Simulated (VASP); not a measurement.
Input of a VASP 6.6.1 run:

File INCAR:

```
ALGO = Normal
EDIFF = 1E-6
ENCUT = 500
GGA = PS
GGA_COMPAT = False
ISIF = 2
ISMEAR = -1
LASPH = True
LCHARG = True
LELF = True
LREAL = False
LVHAR = True
LWAVE = False
NBANDS = 15
NELM = 120
PREC = Accurate
SIGMA = 0.02
```

The input KPOINTS:

```
k-points
0
Gamma
  8 8 8
```

Contents of POSCAR:

```
RbCl
1.0
    0.0000000000      3.2639895861      3.2639895861
    3.2639895861      0.0000000000      3.2639895861
    3.2639895861      3.2639895861      0.0000000000
Rb Cl
1 1
Direct
    0.0000000000      0.0000000000      0.0000000000
    0.5000000000      0.5000000000      0.5000000000
```

Potentials or basis: VASP PAW PBE potentials, release 64 (Rb_sv, Cl).

Command:

```sh
$ cat potpaw_PBE.64/Rb_sv/POTCAR potpaw_PBE.64/Cl/POTCAR > POTCAR
$ mpirun -np 1 vasp_std > vasp.out
```

Q: What does it give for the pressure?

A: 0.1 GPa.

Q: What does it give for the band gap on the k mesh?

A: 4.91 eV, direct.

Caveat: the PAW data sets were made with another functional, which shifts forces and pressure a little. A k mesh can miss the band edges.

Timing: the PBEsol single point behind this (2 atoms in its input) needed 33 s (wall time) on one MPI rank of Intel Xeon 8259CL. The host was shared with other jobs.
